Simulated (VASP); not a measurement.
A run of VASP 6.6.1 is set up as follows.

Contents of INCAR:

```
  ALGO = Normal
  EDIFF = 1E-6
  ENCUT = 520
  GGA = PE
  ISIF = 2
  ISMEAR = -1
  LASPH = T
  LCHARG = F
  LREAL = F
  LWAVE = F
  NBANDS = 12
  NELM = 60
  PREC = Accurate
  SIGMA = 0.05
```

The input KPOINTS:

```
k-points
0
Gamma
  12 12 12
```

File POSCAR:

```
Ag
1.0
    2.8054182542      0.0000000000      0.0000000000
    0.0000000000      2.8054182542      0.0000000000
    0.0000000000      0.0000000000      2.8054182542
Ag
1
Direct
    0.0000000000      0.0000000000      0.0000000000
```

Potentials or basis: VASP PAW PBE potentials, release 64 (Ag).

Launch:

```sh
$ cat potpaw_PBE.64/Ag/POTCAR > POTCAR
$ mpirun -np 1 vasp_std > vasp.out
```

Task: Predict the pressure.

Result: -3.3 GPa.

Cost: the PBE single point behind this took 8.1 s on one MPI rank of Intel Xeon 6975P-C (Granite Rapids). The host was shared with other jobs, which can slow a run.
